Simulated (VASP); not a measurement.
# Ta3N2: single point with PBE

The system is Ta3N2.

```xyz
5
Lattice="3.4026 0.0000 0.0000 -1.7013 2.9467 0.0000 0.0000 0.0000 7.3991" Properties=species:S:1:pos:R:3 pbc="T T T"
Ta    0.0000    0.0000    1.9341
Ta    0.0000    0.0000    5.4650
Ta    0.0000    0.0000    0.0000
N     1.7013    0.9822    6.6630
N     1.7013    0.9822    0.7361
```

The cell was generated, and may not be a known phase.

```yaml
Program: VASP 6.6.1
Task: single point
Functional: PBE
Potentials_or_basis: VASP PAW PBE potentials, release 64 (Ta_pv, N)
Cutoff: 520 eV
k_mesh: 6 × 6 × 4
Occupations: gaussian, width 0.1 eV
Spin: collinear spin
Starting_moments: "[1.0, 1.0, 1.0, 0.0, 0.0] μB"
```

```
Pressure                                              : 78.8 GPa
Largest force                                         : 22.946 eV/Å
Net moment                                            : 0.00 μB per cell
Valence electrons inside the program's atomic spheres : Ta 9.25, 10.43 (each value once); N 3.81
```

Forces on the atoms (eV/Å):
```
Ta    0.000   0.000  22.946
Ta    0.000   0.000 -22.946
Ta    0.000   0.000   0.000
N     0.000   0.000  -4.670
N     0.000   0.000   4.670
```

Stress tensor (GPa, compression positive):
```
 18.36   0.00   0.00
  0.00  18.36   0.00
  0.00   0.00 199.77
```

Levels at points of the mesh, in eV from the Fermi level:
Spin up:
| k point | band 19 | band 20 | band 21 | band 22 | band 23 | band 24 | band 25 | band 26 |
| --- | --- | --- | --- | --- | --- | --- | --- | --- |
| (0.00, 0.00, 0.00) | -2.19 | -2.19 | -2.19 | 0.24 | 0.47 | 0.47 | 0.89 | 0.89 |
| (0.50, 0.00, 0.00) | -1.29 | -1.23 | -0.32 | 0.22 | 0.39 | 1.07 | 2.10 | 2.93 |
| (0.00, 0.00, 0.50) | -2.25 | -2.25 | -0.33 | -0.19 | 0.67 | 0.67 | 0.79 | 1.09 |
| (0.50, 0.00, 0.50) | -2.04 | -0.80 | 0.52 | 0.58 | 0.76 | 0.77 | 0.88 | 2.17 |
Spin down:
```csv
k point,band 18,band 19,band 20,band 21,band 22,band 23,band 24,band 25,band 26,band 27
"(0.00, 0.00, 0.00)",-2.22,-2.19,-2.19,-2.19,0.24,0.47,0.47,0.89,0.89,3.14
"(0.50, 0.00, 0.00)",-2.29,-1.29,-1.23,-0.32,0.22,0.39,1.07,2.10,2.93,3.55
"(0.00, 0.00, 0.50)",-2.69,-2.25,-2.25,-0.33,-0.19,0.67,0.67,0.79,1.09,1.09
"(0.50, 0.00, 0.50)",-2.20,-2.04,-0.80,0.52,0.58,0.76,0.77,0.88,2.17,2.48
```

Run time: 53 s on 1 thread of Intel(R) Xeon(R) 6975P-C (Granite Rapids), with other jobs on the host, peak memory 0.27 GiB.

Caveat: atoms lie so close that the PAW spheres overlap strongly, which falsifies energies and pressures; the stress differs along the axes, from 18 to 200 GPa; spin-orbit coupling is left out, which moves the levels of the heavy elements; forces of over 1 eV/Å act on the atoms, so gaps and moduli don't describe the material at rest.
